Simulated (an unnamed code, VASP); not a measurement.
## In: VASP beside the unnamed code

File INCAR:

```
ALGO = Normal
EDIFF = 1E-7
ENCUT = 520
GGA = PE
ISIF = 2
ISMEAR = 0
LASPH = True
LCHARG = False
LREAL = False
LWAVE = False
NBANDS = 34
NELM = 60
PREC = Accurate
SIGMA = 0.1
```

The input KPOINTS:

```
k-points
0
Gamma
  4 4 4
```

POSCAR

```
In
1.0
    2.5398961735     -4.3046529956      0.0000000000
    2.5398961735      4.3046529956      0.0000000000
    0.0000000000      0.0000000000      5.0865493369
In
4
Direct
    0.1525000000      0.8475000000      0.0785000000
    0.6525000000      0.3475000000      0.4215000000
    0.8475000000      0.1525000000      0.9215000000
    0.3475000000      0.6525000000      0.5785000000
```

Input for the unnamed code:

```yaml
crystal:
  lattice:
    - [2.5398961735, -4.3046529956, 0.0]
    - [2.5398961735, 4.3046529956, 0.0]
    - [0.0, 0.0, 5.0865493369]
  atoms:
    - { symbol: In, position: [0.1525, 0.8475, 0.0785] }
    - { symbol: In, position: [0.6525, 0.3475, 0.4215] }
    - { symbol: In, position: [0.8475, 0.1525, 0.9215] }
    - { symbol: In, position: [0.3475, 0.6525, 0.5785] }
basis:
  ecutwfc: 420
kpoints:
  mp_grid: { grid: [4, 4, 4] }
hamiltonian:
  xc: pbe
scf:
  occupations: { method: gaussian, width: 0.1 }
  lower_state_search: "off"
output:
  forces: true
  stress: true
  eigenvalues: true
```

Alike in both runs: task single point; functional PBE; k mesh 4 × 4 × 4; occupations gaussian, width 0.1 eV; no spin polarisation.

```csv
,VASP,unnamed code
version,VASP 6.6.1,unnamed code
potentials or method,"VASP PAW PBE potentials, release 64 (In_d)","scalar-relativistic, plane waves, PAW"
plane-wave cutoff (eV),520,420
valence electrons in the cell,52,52
```

```tsv
	VASP	unnamed code	unnamed code less VASP
gap on the k mesh at the Fermi level (eV)	none	none	-
pressure (GPa)	3.7	3.7	+0.02
traceless stress, the component that is largest in VASP (GPa)	1.89	1.89	-0.001
rms of the force components (eV/Å)	0.335	0.336	+0.0003
```

Atom by atom the forces differ by 0.000 eV/Å (rms over components). A gap of «none» marks a metal or a gap that the smearing closes.
